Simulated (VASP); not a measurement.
# Li3HSe (Pm-3m) in VASP: relaxation of cell and atoms with PBE

Aim: the relaxation of cell and atoms of Li3HSe with PBE.

Everything below comes from runs of VASP 6.6.1. Logs are shortened: lines on timing, memory, paths and dates and some standing lists are left out, and cuts for length are marked.

## 1. The cell of the first run

The structure is cubic, space group Pm-3m (No. 221). The conventional cell has a = 3.974 Å, b = 3.974 Å, c = 3.974 Å, α = 90.00°, β = 90.00°, γ = 90.00°. Within 2.6 Å of Li (site symmetry 4/mmm) lie 2 H at 1.99 Å. Within 2.6 Å of H (site symmetry m-3m) lie 6 Li at 1.99 Å. Within 3.7 Å of Se (site symmetry m-3m) lie 12 Li at 2.81 Å and 8 H at 3.44 Å.

## 2. Relaxation of cell and atoms, PBE

INCAR reads:

```
SYSTEM = Li3HSe
  PREC = Accurate
  ENCUT = 750
  EDIFF = 1E-7
  ISMEAR = 0
  SIGMA = 0.02
  LREAL = .FALSE.
  LASPH = .TRUE.
  NELM = 120
  ALGO = Normal
  ISIF = 3
  LWAVE = .FALSE.
  LCHARG = .FALSE.
  GGA = PE
  IBRION = 2
  NSW = 100
  EDIFFG = -0.002
  GGA_COMPAT = .FALSE.
  NELMIN = 4
```

KPOINTS reads:

```
regular mesh
0
G
  6 6 6
  0 0 0
```

POSCAR reads:

```
Li3HSe
1.0
    3.9744000000      0.0000000000      0.0000000000
    0.0000000000      3.9744000000      0.0000000000
    0.0000000000      0.0000000000      3.9744000000
Li H Se
3 1 1
Direct
    0.0000000000      0.5000000000      0.5000000000
    0.5000000000      0.0000000000      0.5000000000
    0.5000000000      0.5000000000      0.0000000000
    0.5000000000      0.5000000000      0.5000000000
    0.0000000000      0.0000000000      0.0000000000
```

Potentials or basis: VASP PAW PBE potentials, release 64 (Li_sv, H, Se).

The run is started by

```
$ cat potpaw_PBE.64/Li_sv/POTCAR potpaw_PBE.64/H/POTCAR potpaw_PBE.64/Se/POTCAR > POTCAR
$ mpirun -np 1 vasp_std > vasp.out
```

OUTCAR:

```text
SYSTEM = Li3HSe
   PREC = Accurate
   ENCUT = 750
   EDIFF = 1E-7
   ISMEAR = 0
   LREAL = .FALSE.
   LASPH = .TRUE.
   NELM = 120
   ISIF = 3
   GGA = PE
   IBRION = 2
   NSW = 100
   EDIFFG = -0.002
   NELMIN = 4

 ion  position               nearest neighbor table
   1  0.000  0.500  0.500-
   2  0.500  0.000  0.500-
   3  0.500  0.500  0.000-
   4  0.500  0.500  0.500-
   5  0.000  0.000  0.000-

  LATTYP: Found a simple cubic cell.
 ALAT       =     3.9744000000

  Lattice vectors:

 A1 = (   3.9744000000,   0.0000000000,   0.0000000000)
 A2 = (   0.0000000000,   3.9744000000,   0.0000000000)
 A3 = (   0.0000000000,   0.0000000000,   3.9744000000)

Analysis of symmetry for initial positions (statically):
=====================================================================
 Subroutine PRICEL returns:
 Original cell was already a primitive cell.

 Routine SETGRP: Setting up the symmetry group for a
 simple cubic supercell.

 Subroutine GETGRP returns: Found 48 space group operations
 (whereof 48 operations were pure point group operations)
 out of a pool of 48 trial point group operations.

The static configuration has the point symmetry O_h .

Analysis of symmetry for dynamics (positions and initial velocities):
=====================================================================
 Subroutine PRICEL returns:
 Original cell was already a primitive cell.

 Routine SETGRP: Setting up the symmetry group for a
 simple cubic supercell.

 Subroutine GETGRP returns: Found 48 space group operations
 (whereof 48 operations were pure point group operations)
 out of a pool of 48 trial point group operations.

The dynamic configuration has the point symmetry O_h .

 Subroutine INISYM returns: Found 48 space group operations
 (whereof 48 operations are pure point group operations),
 and found     1 'primitive' translations

----------------------------------------------------------------------------------------

                                     Primitive cell

  volume of cell :      62.7790

  direct lattice vectors                    reciprocal lattice vectors
     3.974400000  0.000000000  0.000000000     0.251610306  0.000000000  0.000000000
     0.000000000  3.974400000  0.000000000     0.000000000  0.251610306  0.000000000
     0.000000000  0.000000000  3.974400000     0.000000000  0.000000000  0.251610306

  length of vectors
     3.974400000  3.974400000  3.974400000     0.251610306  0.251610306  0.251610306

  position of ions in fractional coordinates (direct lattice)
     0.000000000  0.500000000  0.500000000
     0.500000000  0.000000000  0.500000000
     0.500000000  0.500000000  0.000000000
     0.500000000  0.500000000  0.500000000
     0.000000000  0.000000000  0.000000000

  ion indices of the primitive-cell ions
   primitive index   ion index
                 1           1
                 2           2
                 3           3
                 4           4
                 5           5

----------------------------------------------------------------------------------------

 KPOINTS: regular mesh

Automatic generation of k-mesh.
 Grid dimensions read from file:
 generate k-points for:    6    6    6

 Generating k-lattice:

  Cartesian coordinates                     Fractional coordinates (reciprocal lattice)
     0.041935051  0.000000000  0.000000000     0.166666667  0.000000000  0.000000000
     0.000000000  0.041935051  0.000000000     0.000000000  0.166666667  0.000000000
     0.000000000  0.000000000  0.041935051     0.000000000  0.000000000  0.166666667

  Length of vectors
     0.041935051  0.041935051  0.041935051

  Shift w.r.t. Gamma in fractional coordinates (k-lattice)
     0.000000000  0.000000000  0.000000000

 Subroutine IBZKPT returns following result:
 ===========================================

 Found     20 irreducible k-points:

 Following reciprocal coordinates:
            Coordinates               Weight
  0.000000  0.000000  0.000000      1.000000
  0.166667  0.000000  0.000000      6.000000
  0.333333  0.000000  0.000000      6.000000
  0.500000  0.000000  0.000000      3.000000
  0.166667  0.166667  0.000000     12.000000
  0.333333  0.166667  0.000000     24.000000
[... 12 lines left out ...]
  0.500000  0.500000  0.333333      6.000000
  0.500000  0.500000  0.500000      1.000000
   k-points           NKPTS =     20   k-points in BZ     NKDIM =     20   number of bands    NBANDS=     12
   number of dos      NEDOS =    301   number of ions     NIONS =      5
   total plane-waves  NPLWV =  46656
   dimension x,y,z NGX =    36 NGY =   36 NGZ =   36
   dimension x,y,z NGXF=    72 NGYF=   72 NGZF=   72
   ions per type =               3   1   1
   NGX,Y,Z   is equivalent  to a cutoff of  15.06, 15.06, 15.06 a.u.
   NGXF,Y,Z  is equivalent  to a cutoff of  30.12, 30.12, 30.12 a.u.
 SYSTEM =  Li3HSe
   PREC   = accura    normal or accurate (medium, high low for compatibility)
   ISTART =      0    job   : 0-new  1-cont  2-samecut
   ICHARG =      2    charge: 1-file 2-atom 10-const
   ISPIN  =      1    spin polarized calculation?
   LNONCOLLINEAR =      F non collinear calculations
   LSORBIT =      F    spin-orbit coupling
   LASPH  =      T    aspherical Exc in radial PAW
   ENCUT  =  750.0 eV  55.12 Ry    7.42 a.u.   8.87  8.87  8.87*2*pi/ulx,y,z
   NELM   =    120;   NELMIN=  4; NELMDL= -5     # of ELM steps
   EDIFF  = 0.1E-06   stopping-criterion for ELM
   LREAL  =      F    real-space projection
   EDIFFG = -.2E-02   stopping-criterion for IOM
   NSW    =    100    number of steps for IOM
   IBRION =      2    ionic relax: 0-MD 1-quasi-New 2-CG
   NFREE  =      1    steps in history (QN), initial steepest desc. (CG)
   ISIF   =      3    stress and relaxation
   ISYM   =      2    0-nonsym 1-usesym 2-fastsym
   POTIM  = 0.5000    time-step for ionic-motion
   TEBEG  =    0.0;   TEEND  =   0.0 temperature during run
   PSTRESS=    0.0 pullay stress
   NELECT =      16.0000    total number of electrons
   NUPDOWN=      -1.0000    fix difference up-down
   EMIN   =  10.00;   EMAX   =-10.00  energy-range for DOS
   EFERMI =   0.00;   METHOD = LEGACY
   ISMEAR =     0;   SIGMA  =   0.02  broadening in eV -4-tet -1-fermi 0-gaus
   EFERMI_NEDOS =   21; number of points for ismear=-14 and -15
   IALGO  =     38    algorithm
   IMIX   =      4    mixing-type and parameters
     AMIX     =   0.40;   BMIX     =  1.00
     AMIX_MAG =   1.60;   BMIX_MAG =  1.00
  volume/ion in A,a.u.               =      12.56        84.73
  Fermi-wavevector in a.u.,A,eV,Ry     =   1.037950  1.961442 14.658114  1.077341
  Thomas-Fermi vector in A             =   2.172412
   LORBIT       =      0    0 simple, 1 ext, 2 COOP (PROOUT), +10 PAW based schemes
   GGA     = PE    functional components
   LHFCALC =     F    Hartree Fock is set to
   AEXX    =    0.0000 exact exchange contribution
   IVDW    =     0    specifies the selected vdW correction
   LEPSILON=     F    determine dielectric tensor
   LRPA    =     F    only Hartree local field effects (RPA)
 conjugate gradient relaxation of ions
 non-spin polarized calculation
 Gauss-broadening in eV      SIGMA  =   0.02
  energy-cutoff  :      750.00
  volume of cell :       62.78
 maximum number of plane-waves:      3016
 NGX is ok and might be reduce to    36

--------------------------------------- Ionic step        1  -------------------------------------------

 number of electron      15.9999990 magnetization

 Free energy of the ion-electron system (eV)
  ---------------------------------------------------
  ext. energy  EPLUGINS =         0.00000000
  ---------------------------------------------------
  free energy    TOTEN  =       -17.11762618 eV

  energy without entropy =      -17.11762618  energy(sigma->0) =      -17.11762618

------------------------ aborting loop because EDIFF is reached ----------------------------------------

  FORCE on cell =-STRESS in cart. coord.  units (eV):
  Direction    XX          YY          ZZ          XY          YZ          ZX
  --------------------------------------------------------------------------------------
  -------------------------------------------------------------------------------------
  Total       -0.3865821     -0.3865821     -0.3865821      0.0000000      0.0000000      0.0000000
  in kB       -9.8659215     -9.8659215     -9.8659215      0.0000000      0.0000000      0.0000000
  external PRESSURE =      -9.8659215 kB  Pullay stress =       0.0000000 kB

 VOLUME and BASIS-vectors are now :
 -----------------------------------------------------------------------------
  energy-cutoff  :      750.00
  volume of cell :       62.78
      direct lattice vectors                 reciprocal lattice vectors
     3.974400000  0.000000000  0.000000000     0.251610306  0.000000000  0.000000000
     0.000000000  3.974400000  0.000000000     0.000000000  0.251610306  0.000000000
     0.000000000  0.000000000  3.974400000     0.000000000  0.000000000  0.251610306

 POSITION                                       TOTAL-FORCE (eV/Angst)
 -----------------------------------------------------------------------------------
      0.00000      1.98720      1.98720         0.000000      0.000000      0.000000
      1.98720      0.00000      1.98720         0.000000      0.000000      0.000000
      1.98720      1.98720      0.00000         0.000000      0.000000      0.000000
      1.98720      1.98720      1.98720         0.000000      0.000000      0.000000
      0.00000      0.00000      0.00000         0.000000      0.000000      0.000000
 -----------------------------------------------------------------------------------
    total drift:                                0.000000      0.000000      0.000000

  FREE ENERGIE OF THE ION-ELECTRON SYSTEM (eV)
  ---------------------------------------------------
  free  energy   TOTEN  =       -17.1176261803 eV
[... 65 lines left out ...]
 POSITION                                       TOTAL-FORCE (eV/Angst)
 -----------------------------------------------------------------------------------
      0.00000      1.97076      1.97076         0.000000      0.000000      0.000000
      1.97076     -0.00000      1.97076        -0.000000      0.000000      0.000000
      1.97076      1.97076      0.00000        -0.000000      0.000000      0.000000
      1.97076      1.97076      1.97076        -0.000000      0.000000      0.000000
      0.00000      0.00000      0.00000        -0.000000      0.000000      0.000000
 -----------------------------------------------------------------------------------
    total drift:                                0.000000      0.000000      0.000000

  FREE ENERGIE OF THE ION-ELECTRON SYSTEM (eV)
  ---------------------------------------------------
  free  energy   TOTEN  =       -17.1226273210 eV

  energy  without entropy=      -17.1226273210  energy(sigma->0) =      -17.12262732

--------------------------------------- Ionic step        4  -------------------------------------------

 number of electron      15.9999998 magnetization

 Free energy of the ion-electron system (eV)
  ---------------------------------------------------
  ext. energy  EPLUGINS =         0.00000000
  ---------------------------------------------------
  free energy    TOTEN  =       -17.12263121 eV

  energy without entropy =      -17.12263121  energy(sigma->0) =      -17.12263121

 E-fermi :   2.3289     XC(G=0):  -8.9920

 val. band max:        2.1285901419   @ k =   0.5000   0.5000   0.0000
 cond. band min:       5.5693856361   @ k =   0.5000   0.0000   0.0000
 fundamental gap:      3.4407954942
 Fermi energy:         2.3289406729

 k-point     1 :       0.0000    0.0000    0.0000
  band No.  band energies     occupation
      1     -43.0652      2.00000
      2     -43.0126      2.00000
      3     -43.0126      2.00000
      4      -9.7309      2.00000
      5      -0.7100      2.00000
      6       0.8936      2.00000
      7       0.8936      2.00000
      8       0.8936      2.00000
      9       7.8817      0.00000
     10       7.8817      0.00000
     11       9.0014      0.00000
     12       9.0014      0.00000

 k-point     2 :       0.1667    0.0000    0.0000
  band No.  band energies     occupation
      1     -43.0620      2.00000
      2     -43.0156      2.00000
      3     -43.0125      2.00000
      4      -9.6648      2.00000
      5      -1.2909      2.00000
      6       1.0418      2.00000
      7       1.0418      2.00000
      8       1.1233      2.00000
      9       7.2551      0.00000
     10       7.7287      0.00000
     11       8.3808      0.00000
     12       8.3808      0.00000
[... 281 lines left out ...]
 VOLUME and BASIS-vectors are now :
 -----------------------------------------------------------------------------
  energy-cutoff  :      750.00
  volume of cell :       61.19
      direct lattice vectors                 reciprocal lattice vectors
     3.940536987 -0.000000000  0.000000000     0.253772520 -0.000000000 -0.000000000
     0.000000000  3.940536987  0.000000000     0.000000000  0.253772520 -0.000000000
     0.000000000  0.000000000  3.940536987    -0.000000000 -0.000000000  0.253772520

 POSITION                                       TOTAL-FORCE (eV/Angst)
 -----------------------------------------------------------------------------------
      0.00000      1.97027      1.97027         0.000000      0.000000      0.000000
      1.97027     -0.00000      1.97027        -0.000000      0.000000      0.000000
      1.97027      1.97027      0.00000        -0.000000      0.000000      0.000000
      1.97027      1.97027      1.97027        -0.000000      0.000000      0.000000
      0.00000      0.00000      0.00000        -0.000000      0.000000      0.000000
 -----------------------------------------------------------------------------------
    total drift:                                0.000000      0.000000      0.000000

  FREE ENERGIE OF THE ION-ELECTRON SYSTEM (eV)
  ---------------------------------------------------
  free  energy   TOTEN  =       -17.1226312127 eV

  energy  without entropy=      -17.1226312127  energy(sigma->0) =      -17.12263121

 reached required accuracy - stopping structural energy minimisation
```

It took 54 s on 1 thread of Intel Xeon 8481C, shared host; peak memory 0.23 GiB.

What came out:

```
Free energy                           : -17.1226 eV
Relaxed volume                        : 12.24 Å³/atom
Relaxed cell                          : a = 3.941 Å, b = 3.941 Å, c = 3.941 Å, α = 90.00°, β = 90.00°, γ = 90.00°
Space group after relaxing (to 0.1 Å) : Pm-3m (No. 221)
Energy gained by relaxing             : 1.0 meV/atom
Ionic steps                           : 4
Pressure after relaxing               : 0.0 GPa
Band gap on the k mesh                : 3.44 eV (least direct gap 3.97 eV)
```

The path:
```tsv
step	energy change (eV)	largest force (eV/Å)	pressure (GPa)	volume (Å³)
1	0.0000	0.0000	-0.99	62.78
2	-0.0034	0.0000	-0.57	62.08
3	-0.0050	0.0000	-0.03	61.23
4	-0.0050	0.0000	-0.01	61.19
```

Final structure:
```
CELL_PARAMETERS angstrom
3.94054 0.00000 0.00000
0.00000 3.94054 0.00000
0.00000 0.00000 3.94054
ATOMIC_POSITIONS crystal
Li 0.00000 0.50000 0.50000
Li 0.50000 0.00000 0.50000
Li 0.50000 0.50000 0.00000
H 0.50000 0.50000 0.50000
Se 0.00000 0.00000 0.00000
```

Levels at points of the mesh, in eV from the valence-band top:
```csv
k point,band 6,band 7,band 8,band 9,band 10,band 11
"(0.00, 0.00, 0.00)",-1.24,-1.24,-1.24,5.75,5.75,6.87
"(0.50, 0.00, 0.00)",-0.61,-0.53,-0.53,3.44,4.43,4.43
"(0.50, 0.50, 0.00)",-3.01,-3.01,0.00,4.30,6.66,6.66
"(0.50, 0.50, 0.50)",-2.80,-2.80,-2.80,4.19,4.19,4.19
```
